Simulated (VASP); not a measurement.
# CrGe4Mo (P4/mmm) in VASP: settings compared, part 2 of 2

VASP 6.6.1. Earlier steps stand in the parts before.

### 3 Single point, PBE

This run uses another cell than the first one, of 14.74 Å³/atom.

Input file INCAR:

```
SYSTEM = CrGe4Mo
PREC     = Accurate       ! precision mode
ENCUT    = 500            ! plane-wave cutoff, eV
EDIFF    = 1E-6           ! SCF threshold, eV
ISMEAR   = 0              ! smearing method
SIGMA    = 0.1            ! smearing width, eV
LREAL    = .False.        ! projectors in reciprocal space
LASPH    = .True.         ! aspherical terms in the spheres
NELM     = 120            ! most SCF steps
ALGO     = Normal         ! electronic algorithm
ISIF     = 2              ! what is computed and relaxed
LWAVE    = .False.        ! write WAVECAR
LCHARG   = .False.        ! write CHGCAR
GGA      = PE             ! functional
NBANDS   = 50             ! bands
GGA_COMPAT= .False.
```

Input file KPOINTS:

```
regular mesh
0
Gamma
  12 12 6
  0 0 0
```

Input file POSCAR:

```
CrGe4Mo
1.0
    3.2902351000      0.0000000000      0.0000000000
    0.0000000000      3.2902351000      0.0000000000
    0.0000000000      0.0000000000      8.1700603000
Cr Ge Mo
1 4 1
Direct
    0.0000000000      0.0000000000      0.0000000000
    0.0000000000      0.0000000000      0.6661190000
    0.5000000000      0.5000000000      0.1562800000
    0.0000000000      0.0000000000      0.3338810000
    0.5000000000      0.5000000000      0.8437200000
    0.5000000000      0.5000000000      0.5000000000
```

Potentials or basis: VASP PAW PBE potentials, release 64 (Cr_pv, Ge_d, Mo_sv).

Launch:

```sh
$ cat potpaw_PBE.64/Cr_pv/POTCAR potpaw_PBE.64/Ge_d/POTCAR potpaw_PBE.64/Mo_sv/POTCAR > POTCAR
$ mpirun -np 1 vasp_std > vasp.out
```

OUTCAR:

```text
SYSTEM = CrGe4Mo
   PREC = Accurate
   ENCUT = 500
   EDIFF = 1E-6
   ISMEAR = 0
   LREAL = .False.
   LASPH = .True.
   NELM = 120
   ISIF = 2
   GGA = PE

 ion  position               nearest neighbor table
   1  0.000  0.000  0.000-   3 2.65   5 2.65   3 2.65   5 2.65   3 2.65   5 2.65   3 2.65   5 2.65
                             4 2.73   2 2.73
   2  0.000  0.000  0.666-   6 2.69   6 2.69   6 2.69   6 2.69   4 2.71   1 2.73   5 2.74   5 2.74
                             5 2.74   5 2.74
   3  0.500  0.500  0.156-   5 2.55   1 2.65   1 2.65   1 2.65   1 2.65   4 2.74   4 2.74   4 2.74
                             4 2.74   6 2.81
   4  0.000  0.000  0.334-   6 2.69   6 2.69   6 2.69   6 2.69   2 2.71   1 2.73   3 2.74   3 2.74
                             3 2.74   3 2.74
   5  0.500  0.500  0.844-   3 2.55   1 2.65   1 2.65   1 2.65   1 2.65   2 2.74   2 2.74   2 2.74
                             2 2.74   6 2.81
   6  0.500  0.500  0.500-   2 2.69   4 2.69   2 2.69   4 2.69   2 2.69   4 2.69   2 2.69   4 2.69
                             3 2.81   5 2.81

  LATTYP: Found a simple tetragonal cell.
 ALAT       =     3.2902351000
 C/A-ratio  =     2.4831235616

  Lattice vectors:

 A1 = (   3.2902351000,   0.0000000000,   0.0000000000)
 A2 = (   0.0000000000,   3.2902351000,   0.0000000000)
[... 193 lines left out ...]
  band No.  band energies     occupation
      1     -50.9433      2.00000
      2     -33.0870      2.00000
      3     -33.0870      2.00000
      4     -32.9786      2.00000
      5     -25.0908      2.00000
      6     -25.0053      2.00000
[... 1261 lines left out ...]
     49      13.2871      0.00000
     50      14.0991      0.00000

 [... further k-points ...]

------------------------ aborting loop because EDIFF is reached ----------------------------------------

  FORCE on cell =-STRESS in cart. coord.  units (eV):
  Direction    XX          YY          ZZ          XY          YZ          ZX
  --------------------------------------------------------------------------------------
  -------------------------------------------------------------------------------------
  Total       -0.0422096     -0.0422096     -0.0334093      0.0000000     -0.0000000      0.0000000
  in kB       -0.7646157     -0.7646157     -0.6051995      0.0000000     -0.0000000      0.0000000
  external PRESSURE =      -0.7114769 kB  Pullay stress =       0.0000000 kB

 VOLUME and BASIS-vectors are now :
 -----------------------------------------------------------------------------
  energy-cutoff  :      500.00
  volume of cell :       88.45
      direct lattice vectors                 reciprocal lattice vectors
     3.290235100  0.000000000  0.000000000     0.303929649  0.000000000  0.000000000
     0.000000000  3.290235100  0.000000000     0.000000000  0.303929649  0.000000000
     0.000000000  0.000000000  8.170060300     0.000000000  0.000000000  0.122398117

 POSITION                                       TOTAL-FORCE (eV/Angst)
 -----------------------------------------------------------------------------------
      0.00000      0.00000      0.00000        -0.000000     -0.000000     -0.000000
      0.00000      0.00000      5.44223        -0.000000     -0.000000      0.014629
      1.64512      1.64512      1.27682         0.000000      0.000000     -0.007452
      0.00000      0.00000      2.72783         0.000000     -0.000000     -0.014629
      1.64512      1.64512      6.89324        -0.000000     -0.000000      0.007452
      1.64512      1.64512      4.08503        -0.000000     -0.000000     -0.000000
 -----------------------------------------------------------------------------------
    total drift:                                0.000000     -0.000000      0.000000

  FREE ENERGIE OF THE ION-ELECTRON SYSTEM (eV)
  ---------------------------------------------------
  free  energy   TOTEN  =       -38.6994200292 eV

  energy  without entropy=      -38.6941731290  energy(sigma->0) =      -38.69679658
```

OSZICAR:

```text
N       E                     dE             d eps       ncg     rms          rms(c)
DAV:   1     0.100910865083E+04    0.10091E+04   -0.37517E+04 14678   0.441E+03
DAV:   2     0.140486303353E+03   -0.86862E+03   -0.83614E+03 11208   0.989E+02
[... 11 lines left out ...]
DAV:  14    -0.386994659595E+02    0.49688E-04   -0.14113E-04 15996   0.408E-01    0.173E-01
DAV:  15    -0.386994733031E+02   -0.73436E-05   -0.65088E-05 15110   0.328E-01    0.580E-02
DAV:  16    -0.386994328468E+02    0.40456E-04   -0.59766E-05 14686   0.251E-01    0.409E-02
DAV:  17    -0.386994249217E+02    0.79251E-05   -0.20417E-05 13888   0.506E-02    0.251E-02
DAV:  18    -0.386994234187E+02    0.15030E-05   -0.15388E-06  7056   0.311E-02    0.241E-02
DAV:  19    -0.386994194279E+02    0.39908E-05   -0.95531E-06 10850   0.123E-01    0.460E-03
DAV:  20    -0.386994200292E+02   -0.60128E-06   -0.43768E-06  9008   0.353E-02
   1 F= -.38699420E+02 E0= -.38696797E+02  d E =-.524690E-02
```

stdout:

```text
POSCAR found type information on POSCAR CrGeMo
 POSCAR found :  3 types and       6 ions
 scaLAPACK will be used
 LDA part: xc-table for (Slater+PW92), standard interpolation
 POSCAR, INCAR and KPOINTS ok, starting setup
 FFT: planning ... GRIDC
 FFT: planning ... GRID_SOFT
 FFT: planning ... GRID
 WAVECAR not read
 entering main loop
```

It took 9 min on 1 thread of Oxide Virtual Turin-like, shared host; peak memory 0.44 GiB.

Results:

- Free energy: -38.6994 eV
- Pressure: -0.1 GPa
- Largest force: 0.015 eV/Å
- Band gap on the k mesh: zero (bands 41 and 42 overlap by 0.74 eV)

Forces in eV/Å, atoms in the order of the input:
```
Cr   0.000  0.000  0.000
Ge   0.000  0.000  0.015
Ge   0.000  0.000 -0.007
Ge   0.000  0.000 -0.015
Ge   0.000  0.000  0.007
Mo   0.000  0.000  0.000
```

Levels at points of the mesh, in eV from the Fermi level:
```tsv
k point	band 37	band 38	band 39	band 40	band 41	band 42	band 43	band 44	band 45	band 46
(0.00, 0.00, 0.00)	-1.19	-0.39	-0.39	-0.31	-0.31	0.03	0.54	2.48	2.76	3.13
(0.50, 0.00, 0.00)	-2.02	-1.75	-1.56	-0.22	-0.19	0.76	1.82	1.82	2.55	2.73
(0.50, 0.50, 0.00)	-3.63	-2.16	-2.16	-1.34	-1.34	0.77	1.12	1.59	2.01	2.35
(0.00, 0.00, 0.50)	-1.49	-1.29	-1.29	0.03	0.54	0.81	1.18	1.44	1.44	1.53
(0.50, 0.00, 0.50)	-1.80	-1.61	-1.53	-0.14	-0.08	0.80	1.61	2.23	2.35	3.67
(0.50, 0.50, 0.50)	-2.33	-2.27	-2.27	-1.39	-1.39	-0.20	0.12	0.77	2.01	2.44
```

Caveat: the run has no spin polarisation.

### 4 Single point, RPBE

This run uses another cell than the first one, of 14.74 Å³/atom.

Input file INCAR:

```
SYSTEM = CrGe4Mo
  ALGO = Normal
  EDIFF = 1E-6
  ENCUT = 500
  GGA = RP
  GGA_COMPAT = .False.
  ISIF = 2
  ISMEAR = 0
  LASPH = .True.
  LCHARG = .False.
  LREAL = .False.
  LWAVE = .False.
  NBANDS = 50
  NELM = 120
  PREC = Accurate
  SIGMA = 0.1
```

Input file KPOINTS:

```
k-points
0
Gamma
  12 12 6
  0 0 0
```

POSCAR is that of step 3.

Launch:

```sh
$ cat potpaw_PBE.64/Cr_pv/POTCAR potpaw_PBE.64/Ge_d/POTCAR potpaw_PBE.64/Mo_sv/POTCAR > POTCAR
$ mpirun -np 1 vasp_std > vasp.out
```

It took 10 min on 1 thread of Oxide Virtual Turin-like, shared host; peak memory 0.44 GiB.

The run converged. Its results:

| Item | Value |
| --- | --- |
| Free energy | -36.0288 eV |
| Pressure | 3.0 GPa |
| Largest force | 0.041 eV/Å |
| Band gap on the k mesh | zero (bands 41 and 42 overlap by 0.72 eV) |

Forces on the atoms (eV/Å):
```
Cr   0.000  0.000  0.000
Ge   0.000  0.000  0.041
Ge   0.000  0.000  0.039
Ge   0.000  0.000 -0.041
Ge   0.000  0.000 -0.039
Mo   0.000  0.000  0.000
```

Stress tensor (GPa, compression positive):
```
2.93 0.00 0.00
0.00 2.93 0.00
0.00 0.00 3.09
```

Levels at points of the mesh, in eV from the Fermi level:
| k point | band 38 | band 39 | band 40 | band 41 | band 42 | band 43 | band 44 | band 45 |
| --- | --- | --- | --- | --- | --- | --- | --- | --- |
| (0.00, 0.00, 0.00) | -0.40 | -0.40 | -0.32 | -0.32 | 0.02 | 0.53 | 2.49 | 2.77 |
| (0.50, 0.00, 0.00) | -1.76 | -1.57 | -0.23 | -0.20 | 0.78 | 1.82 | 1.84 | 2.55 |
| (0.50, 0.50, 0.00) | -2.18 | -2.18 | -1.37 | -1.37 | 0.78 | 1.13 | 1.59 | 2.01 |
| (0.00, 0.00, 0.50) | -1.29 | -1.29 | 0.02 | 0.53 | 0.84 | 1.22 | 1.44 | 1.44 |
| (0.50, 0.00, 0.50) | -1.62 | -1.53 | -0.15 | -0.09 | 0.82 | 1.61 | 2.24 | 2.37 |
| (0.50, 0.50, 0.50) | -2.29 | -2.29 | -1.40 | -1.40 | -0.19 | 0.14 | 0.78 | 2.01 |

Caveat: the PAW data sets were made with another functional, which shifts forces and pressure a little; the run has no spin polarisation.

### 5 The runs side by side

```tsv
task	level	cell	cutoff (eV)	gap on the mesh (eV)	pressure (GPa)	largest force (eV/Å)
relaxation of shape and atoms at fixed volume	PBE	relaxed from a = 3.257, b = 3.257, c = 8.088 Å, 6 atoms	600	none	5.1	0.01
single point	PBE	a = 3.290, b = 3.290, c = 8.170 Å, 6 atoms	500	none	-0.1	0.01
single point	RPBE	a = 3.290, b = 3.290, c = 8.170 Å, 6 atoms	500	none	3.0	0.04
```

Alike in all rows: potentials or basis VASP PAW PBE potentials, release 64 (Cr_pv, Ge_d, Mo_sv); no spin polarisation; k mesh 12 × 12 × 6; smearing gaussian 0.1 eV.

Caveats: the run has no spin polarisation; the PAW data sets were made with another functional, which shifts forces and pressure a little (at least some runs).

Total energies depend on the potentials used, so only differences within one code and one set of settings carry meaning.
